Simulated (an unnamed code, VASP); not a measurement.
## One calculation of CaO, two programs

File INCAR:

```
SYSTEM = CaO
PREC = Accurate ; ENCUT = 520
EDIFF = 1E-7 ; ISMEAR = -1
SIGMA = 0.05 ; LREAL = .False.
LASPH = .True. ; NELM = 100
ALGO = Normal ; ISIF = 2
LWAVE = .False. ; LCHARG = .True.
GGA = PE ; LELF = .True.
LVHAR = .True. ; NBANDS = 24
```

The input KPOINTS:

```
Automatic mesh
0
Gamma
  11 11 11
  0 0 0
```

File POSCAR:

```
CaO
1.0
   -1.6895790692      1.6895790692      8.6255244791
    1.6895790692     -1.6895790692      8.6255244791
    1.6895790692      1.6895790692     -8.6255244791
Ca O
2 2
Direct
    0.6795970000      0.6795970000      0.0000000000
    0.3204030000      0.3204030000      0.0000000000
    0.8181860000      0.8181860000      0.0000000000
    0.1818140000      0.1818140000      0.0000000000
```

The input input.yaml:

```yaml
crystal:
  lattice:
    - [-1.6895790692, 1.6895790692, 8.6255244791]
    - [1.6895790692, -1.6895790692, 8.6255244791]
    - [1.6895790692, 1.6895790692, -8.6255244791]
  atoms:
    - { symbol: Ca, position: [0.679597, 0.679597, 0.0] }
    - { symbol: Ca, position: [0.320403, 0.320403, 0.0] }
    - { symbol: O, position: [0.818186, 0.818186, 0.0] }
    - { symbol: O, position: [0.181814, 0.181814, 0.0] }
hamiltonian:
  xc: pbe
  pseudopotentials: { kind: paw }
kpoints:
  mp_grid: { grid: [11, 11, 11] }
scf:
  occupations: { method: fermi_dirac, width: 0.05 }
output:
  forces: true
  stress: true
  eigenvalues: true
```

Alike in both runs: task single point; functional PBE; k mesh 11 × 11 × 11; occupations fermi-dirac, width 0.05 eV; no spin polarisation.

|  | VASP | unnamed code |
| --- | --- | --- |
| version | VASP 6.6.1 | unnamed code |
| potentials or method | VASP PAW PBE potentials, release 64 (Ca_sv, O) | unnamed-code PAW |
| plane-wave cutoff (eV) | 520 | 420 |
| valence electrons in the cell | 32 | 32 |

```csv
,VASP,unnamed code,unnamed code less VASP
gap on the k mesh at the Fermi level (eV),2.06,2.08,+0.014
least direct gap on the mesh (eV),2.06,2.08,+0.014
pressure (GPa),-2.3,-2.6,-0.28
"traceless stress, the component that is largest in VASP (GPa)",1.10,1.26,+0.160
rms of the force components (eV/Å),0.096,0.112,+0.0156
```

Atom by atom the forces differ by 0.016 eV/Å (rms over components).

Noted on the unnamed code's run: odd divisions of the mesh miss points on the zone boundary, where band edges often lie, so the gap on the mesh can be too wide.

Time and hardware:

- unnamed code: 10 s of wall time on 2 threads of an Intel Xeon at 2.5 GHz (Skylake/Cascade Lake), started by `dft run input.yaml --threads 2 --pin off --max-ram 5120MiB --backend cpu --events-out ev --progress --plain --runs-dir out`.

Each time is that of a single run on a host shared with other jobs, which can slow it. A run may also have computed things that aren't shown. The unnamed code was a development build. These times show the scale of the cost.
